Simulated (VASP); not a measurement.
# FeGe (P2_13) in VASP: a series of runs

The runs below take FeGe through single point, relaxation of cell and atoms, with PBEsol, r2SCAN, LDA.

Program: VASP 6.6.1. These are calculated values, not measurements. Logs are shortened: lines on timing, memory, paths and dates and some standing lists are left out, and cuts for length are marked.

## 1. The cell of the first run

Symmetry: P2_13, No. 198, cubic system. Conventional cell: a = 4.689 Å, b = 4.689 Å, c = 4.689 Å, α = 90.00°, β = 90.00°, γ = 90.00°. Ge (site symmetry 3) has 7 Fe at 2.38 to 2.64 Å and 6 Ge at 2.90 Å within 3.1 Å. Fe (site symmetry 3) has 7 Ge at 2.38 to 2.64 Å and 6 Fe at 2.87 Å within 3.1 Å.

## 2. Single point, PBEsol, collinear spin, ferromagnetic start

Input file INCAR:

```
PREC = Accurate ; ENCUT = 520
EDIFF = 1E-7 ; ISMEAR = -1
SIGMA = 0.05 ; LREAL = False
LASPH = True ; NELM = 150
ALGO = Normal ; ISIF = 2
LWAVE = False ; LCHARG = False
ISPIN = 2 ; MAGMOM = 0 0 0 0 3 3 3 3
LORBIT = 11 ; NUPDOWN = 12.0
LMAXMIX = 4 ; GGA = PS
NBANDS = 58
```

Input file KPOINTS:

```
Automatic mesh
0
Gamma
  5 5 5
```

Input file POSCAR:

```
FeGe
1.0
    4.6890000000      0.0000000000      0.0000000000
    0.0000000000      4.6890000000      0.0000000000
    0.0000000000      0.0000000000      4.6890000000
Ge Fe
4 4
Direct
    0.1580000000      0.3420000000      0.6580000000
    0.3420000000      0.6580000000      0.1580000000
    0.6580000000      0.1580000000      0.3420000000
    0.8420000000      0.8420000000      0.8420000000
    0.8650000000      0.6350000000      0.3650000000
    0.6350000000      0.3650000000      0.8650000000
    0.3650000000      0.8650000000      0.6350000000
    0.1350000000      0.1350000000      0.1350000000
```

Potentials or basis: VASP PAW PBE potentials, release 64 (Ge_d, Fe).

Started as:

```console
$ cat potpaw_PBE.64/Ge_d/POTCAR potpaw_PBE.64/Fe/POTCAR > POTCAR
$ mpirun -np 1 vasp_std > vasp.out
```

OUTCAR:

```text
PREC = Accurate
   ENCUT = 520
   EDIFF = 1E-7
   ISMEAR = -1
   LREAL = False
   LASPH = True
   NELM = 150
   ISIF = 2
   ISPIN = 2
   LORBIT = 11
   NUPDOWN = 12.0
   GGA = PS

 ion  position               nearest neighbor table
   1  0.158  0.342  0.658-   5 2.38   8 2.44   7 2.44   6 2.44   7 2.64   8 2.64   6 2.64   2 2.90
                             2 2.90   3 2.90   4 2.90   3 2.90   4 2.90
   2  0.342  0.658  0.158-   6 2.38   7 2.44   5 2.44   8 2.44   5 2.64   7 2.64   8 2.64   1 2.90
                             1 2.90   3 2.90   3 2.90   4 2.90   4 2.90
   3  0.658  0.158  0.342-   7 2.38   6 2.44   5 2.44   8 2.44   6 2.64   5 2.64   8 2.64   1 2.90
                             4 2.90   2 2.90   2 2.90   1 2.90   4 2.90
   4  0.842  0.842  0.842-   8 2.38   5 2.44   7 2.44   6 2.44   6 2.64   5 2.64   7 2.64   2 2.90
                             3 2.90   1 2.90   3 2.90   1 2.90   2 2.90
   5  0.865  0.635  0.365-   1 2.38   4 2.44   3 2.44   2 2.44   3 2.64   4 2.64   2 2.64   6 2.87
                             6 2.87   8 2.87   8 2.87   7 2.87   7 2.87
   6  0.635  0.365  0.865-   2 2.38   3 2.44   1 2.44   4 2.44   1 2.64   3 2.64   4 2.64   5 2.87
                             5 2.87   7 2.87   7 2.87   8 2.87   8 2.87
   7  0.365  0.865  0.635-   3 2.38   2 2.44   1 2.44   4 2.44   2 2.64   1 2.64   4 2.64   8 2.87
                             6 2.87   6 2.87   8 2.87   5 2.87   5 2.87
   8  0.135  0.135  0.135-   4 2.38   1 2.44   3 2.44   2 2.44   2 2.64   1 2.64   3 2.64   5 2.87
                             7 2.87   7 2.87   5 2.87   6 2.87   6 2.87

  LATTYP: Found a simple cubic cell.
 ALAT       =     4.6890000000

  Lattice vectors:

 A1 = (   4.6890000000,   0.0000000000,   0.0000000000)
 A2 = (   0.0000000000,   4.6890000000,   0.0000000000)
 A3 = (   0.0000000000,   0.0000000000,   4.6890000000)

Analysis of symmetry for initial positions (statically):
=====================================================================
 Subroutine PRICEL returns:
 Original cell was already a primitive cell.

 Routine SETGRP: Setting up the symmetry group for a
 simple cubic supercell.

 Subroutine GETGRP returns: Found 12 space group operations
 (whereof  3 operations were pure point group operations)
 out of a pool of 48 trial point group operations.

The static configuration has the point symmetry C_3 .
 The point group associated with its full space group is T   .

Analysis of symmetry for dynamics (positions and initial velocities):
=====================================================================
 Subroutine PRICEL returns:
 Original cell was already a primitive cell.

 Routine SETGRP: Setting up the symmetry group for a
 simple cubic supercell.

 Subroutine GETGRP returns: Found 12 space group operations
 (whereof  3 operations were pure point group operations)
 out of a pool of 48 trial point group operations.

The dynamic configuration has the point symmetry C_3 .
 The point group associated with its full space group is T   .

Analysis of structural, dynamic, and magnetic symmetry:
=====================================================================
 Subroutine PRICEL returns:
 Original cell was already a primitive cell.

 Routine SETGRP: Setting up the symmetry group for a
 simple cubic supercell.

 Subroutine GETGRP returns: Found 12 space group operations
 (whereof  3 operations were pure point group operations)
 out of a pool of 48 trial point group operations.

The overall configuration has the point symmetry C_3 .
 The point group associated with its full space group is T   .

 Subroutine INISYM returns: Found 12 space group operations
 (whereof  3 operations are pure point group operations),
 and found     1 'primitive' translations

----------------------------------------------------------------------------------------

                                     Primitive cell

  volume of cell :     103.0957

  direct lattice vectors                    reciprocal lattice vectors
     4.689000000  0.000000000  0.000000000     0.213265089  0.000000000  0.000000000
     0.000000000  4.689000000  0.000000000     0.000000000  0.213265089  0.000000000
     0.000000000  0.000000000  4.689000000     0.000000000  0.000000000  0.213265089

  length of vectors
     4.689000000  4.689000000  4.689000000     0.213265089  0.213265089  0.213265089

  position of ions in fractional coordinates (direct lattice)
     0.158000000  0.342000000  0.658000000
     0.342000000  0.658000000  0.158000000
     0.658000000  0.158000000  0.342000000
     0.842000000  0.842000000  0.842000000
     0.865000000  0.635000000  0.365000000
     0.635000000  0.365000000  0.865000000
     0.365000000  0.865000000  0.635000000
     0.135000000  0.135000000  0.135000000

  ion indices of the primitive-cell ions
   primitive index   ion index
                 1           1
                 2           2
                 3           3
                 4           4
                 5           5
                 6           6
                 7           7
                 8           8

----------------------------------------------------------------------------------------

 KPOINTS: Automatic mesh

Automatic generation of k-mesh.
 Grid dimensions read from file:
 generate k-points for:    5    5    5

 Generating k-lattice:

  Cartesian coordinates                     Fractional coordinates (reciprocal lattice)
     0.042653018  0.000000000  0.000000000     0.200000000  0.000000000  0.000000000
     0.000000000  0.042653018  0.000000000     0.000000000  0.200000000  0.000000000
     0.000000000  0.000000000  0.042653018     0.000000000  0.000000000  0.200000000

  Length of vectors
     0.042653018  0.042653018  0.042653018

  Shift w.r.t. Gamma in fractional coordinates (k-lattice)
     0.000000000  0.000000000  0.000000000

 Subroutine IBZKPT returns following result:
 ===========================================

 Found     11 irreducible k-points:

 Following reciprocal coordinates:
            Coordinates               Weight
  0.000000  0.000000  0.000000      1.000000
  0.200000  0.000000  0.000000      6.000000
  0.400000  0.000000  0.000000      6.000000
  0.200000  0.200000  0.000000     12.000000
  0.400000  0.200000  0.000000     12.000000
 -0.200000  0.400000  0.000000     12.000000
  0.400000  0.400000  0.000000     12.000000
  0.200000  0.200000  0.200000      8.000000
  0.400000  0.200000  0.200000     24.000000
  0.400000  0.400000  0.200000     24.000000
  0.400000  0.400000  0.400000      8.000000
   k-points           NKPTS =     11   k-points in BZ     NKDIM =     11   number of bands    NBANDS=     58
   number of dos      NEDOS =    301   number of ions     NIONS =      8
   total plane-waves  NPLWV =  46656
   dimension x,y,z NGX =    36 NGY =   36 NGZ =   36
   dimension x,y,z NGXF=    72 NGYF=   72 NGZF=   72
   ions per type =               4   4
   NGX,Y,Z   is equivalent  to a cutoff of  12.76, 12.76, 12.76 a.u.
   NGXF,Y,Z  is equivalent  to a cutoff of  25.53, 25.53, 25.53 a.u.
 SYSTEM =  unknown system
   PREC   = accura    normal or accurate (medium, high low for compatibility)
   ISTART =      0    job   : 0-new  1-cont  2-samecut
   ICHARG =      2    charge: 1-file 2-atom 10-const
   ISPIN  =      2    spin polarized calculation?
   LNONCOLLINEAR =      F non collinear calculations
   LSORBIT =      F    spin-orbit coupling
   LASPH  =      T    aspherical Exc in radial PAW
   ENCUT  =  520.0 eV  38.22 Ry    6.18 a.u.   8.72  8.72  8.72*2*pi/ulx,y,z
   NELM   =    150;   NELMIN=  2; NELMDL= -5     # of ELM steps
   EDIFF  = 0.1E-06   stopping-criterion for ELM
   LREAL  =      F    real-space projection
   EDIFFG = 0.1E-05   stopping-criterion for IOM
   NSW    =      0    number of steps for IOM
   IBRION =     -1    ionic relax: 0-MD 1-quasi-New 2-CG
   NFREE  =      0    steps in history (QN), initial steepest desc. (CG)
   ISIF   =      2    stress and relaxation
   ISYM   =      2    0-nonsym 1-usesym 2-fastsym
   POTIM  = 0.5000    time-step for ionic-motion
   TEBEG  =    0.0;   TEEND  =   0.0 temperature during run
   PSTRESS=    0.0 pullay stress
   NELECT =      88.0000    total number of electrons
   NUPDOWN=      12.0000    fix difference up-down
   EMIN   =  10.00;   EMAX   =-10.00  energy-range for DOS
   EFERMI =   0.00;   METHOD = LEGACY
   ISMEAR =    -1;   SIGMA  =   0.05  broadening in eV -4-tet -1-fermi 0-gaus
   EFERMI_NEDOS =   21; number of points for ismear=-14 and -15
   IALGO  =     38    algorithm
   IMIX   =      4    mixing-type and parameters
     AMIX     =   0.40;   BMIX     =  1.00
     AMIX_MAG =   1.60;   BMIX_MAG =  1.00
  volume/ion in A,a.u.               =      12.89        86.97
  Fermi-wavevector in a.u.,A,eV,Ry     =   1.552943  2.934637 32.812241  2.411632
  Thomas-Fermi vector in A             =   2.657245
   LORBIT       =     11    0 simple, 1 ext, 2 COOP (PROOUT), +10 PAW based schemes
   GGA     = PS    functional components
   LHFCALC =     F    Hartree Fock is set to
   AEXX    =    0.0000 exact exchange contribution
   IVDW    =     0    specifies the selected vdW correction
   LEPSILON=     F    determine dielectric tensor
   LRPA    =     F    only Hartree local field effects (RPA)
 spin polarized calculation
  energy-cutoff  :      520.00
  volume of cell :      103.10
 maximum number of plane-waves:      2801
 NGX is ok and might be reduce to    36

 number of electron      87.9999928 magnetization      12.0000001

 Free energy of the ion-electron system (eV)
  ---------------------------------------------------
  ext. energy  EPLUGINS =         0.00000000
  ---------------------------------------------------
  free energy    TOTEN  =       -53.55450266 eV

  energy without entropy =      -53.51596900  energy(sigma->0) =      -53.53523583

 E-fermi :   7.4686     XC(G=0): -13.0135

 val. band max:        9.3635871866   @ k =   0.4000   0.4000   0.0000
 cond. band min:       7.5167581282   @ k =   0.4000   0.2000   0.0000
 fundamental gap:     -1.8468290584
 Fermi energy:         9.4069564106

 spin component 1

 k-point     1 :       0.0000    0.0000    0.0000
  band No.  band energies     occupation
      1     -16.1642      1.00000
      2     -16.1642      1.00000
      3     -16.1642      1.00000
      4     -16.1337      1.00000
      5     -16.1337      1.00000
      6     -16.1337      1.00000
[... 638 lines left out ...]
     55      13.1941      0.00000
     56      13.6684      0.00000
 Fermi energy:         7.4685880423

 spin component 2

 k-point     1 :       0.0000    0.0000    0.0000
  band No.  band energies     occupation
      1     -16.1262      1.00000
      2     -16.1262      1.00000
      3     -16.1262      1.00000
      4     -16.0966      1.00000
      5     -16.0966      1.00000
      6     -16.0966      1.00000
[... 638 lines left out ...]
     55      13.9909      0.00000
     56      14.2530      0.00000
 [bands above 56 left out]

------------------------ aborting loop because EDIFF is reached ----------------------------------------

  FORCE on cell =-STRESS in cart. coord.  units (eV):
  Direction    XX          YY          ZZ          XY          YZ          ZX
  --------------------------------------------------------------------------------------
  -------------------------------------------------------------------------------------
  Total        9.8812190      9.8812190      9.8812190      0.0000000      0.0000000     -0.0000000
  in kB      153.5608146    153.5608146    153.5608146      0.0000000      0.0000000     -0.0000000
  external PRESSURE =     153.5608146 kB  Pullay stress =       0.0000000 kB

 VOLUME and BASIS-vectors are now :
 -----------------------------------------------------------------------------
  energy-cutoff  :      520.00
  volume of cell :      103.10
      direct lattice vectors                 reciprocal lattice vectors
     4.689000000  0.000000000  0.000000000     0.213265089  0.000000000  0.000000000
     0.000000000  4.689000000  0.000000000     0.000000000  0.213265089  0.000000000
     0.000000000  0.000000000  4.689000000     0.000000000  0.000000000  0.213265089

 POSITION                                       TOTAL-FORCE (eV/Angst)
 -----------------------------------------------------------------------------------
      0.74086      1.60364      3.08536        -0.248843      0.248843     -0.248843
      1.60364      3.08536      0.74086         0.248843     -0.248843     -0.248843
      3.08536      0.74086      1.60364        -0.248843     -0.248843      0.248843
      3.94814      3.94814      3.94814         0.248843      0.248843      0.248843
      4.05599      2.97751      1.71149        -0.399231      0.399231     -0.399231
      2.97751      1.71149      4.05599         0.399231     -0.399231     -0.399231
      1.71149      4.05599      2.97751        -0.399231     -0.399231      0.399231
      0.63301      0.63301      0.63301         0.399231      0.399231      0.399231
 -----------------------------------------------------------------------------------
    total drift:                                0.000000      0.000001     -0.000000

  FREE ENERGIE OF THE ION-ELECTRON SYSTEM (eV)
  ---------------------------------------------------
  free  energy   TOTEN  =       -53.5545026638 eV

  energy  without entropy=      -53.5159690006  energy(sigma->0) =      -53.53523583

 total charge

# of ion       s       p       d       tot
------------------------------------------
    1        1.171   1.270  10.100  12.541
    2        1.171   1.270  10.100  12.541
    3        1.171   1.270  10.100  12.541
    4        1.171   1.270  10.100  12.541
    5        0.412   0.531   6.271   7.213
    6        0.412   0.531   6.271   7.213
    7        0.412   0.531   6.271   7.213
    8        0.412   0.531   6.271   7.213
--------------------------------------------------
tot          6.331   7.204  65.481  79.016

 magnetization (x)

# of ion       s       p       d       tot
------------------------------------------
    1        0.065   0.031   0.014   0.110
    2        0.065   0.031   0.014   0.110
    3        0.065   0.031   0.014   0.110
    4        0.065   0.031   0.014   0.110
    5        0.027   0.033   2.747   2.806
    6        0.027   0.033   2.747   2.806
    7        0.027   0.033   2.747   2.806
    8        0.027   0.033   2.747   2.806
--------------------------------------------------
tot          0.369   0.254  11.041  11.665
```

Wall time 3.5 min (1 thread of AMD EPYC 7R13 (Zen 3), shared host); peak memory 0.26 GiB.

What came out:

- Free energy: -53.5545 eV
- Pressure: 15.4 GPa
- Largest force: 0.691 eV/Å
- Net moment: 12.00 μB per cell
- Site moments: Ge +0.11; Fe +2.81 μB
- Valence electrons inside the program's atomic spheres: Ge 12.54; Fe 7.21

Forces on the atoms (eV/Å):
```
Ge  -0.249  0.249 -0.249
Ge   0.249 -0.249 -0.249
Ge  -0.249 -0.249  0.249
Ge   0.249  0.249  0.249
Fe  -0.399  0.399 -0.399
Fe   0.399 -0.399 -0.399
Fe  -0.399 -0.399  0.399
Fe   0.399  0.399  0.399
```

Caveat: the cell stands under pressure; the PAW data sets were made with another functional, which shifts forces and pressure a little; the total moment is fixed, so each spin has its own Fermi level and the state may be an excited one.

(Continued in part 2 of 3.)
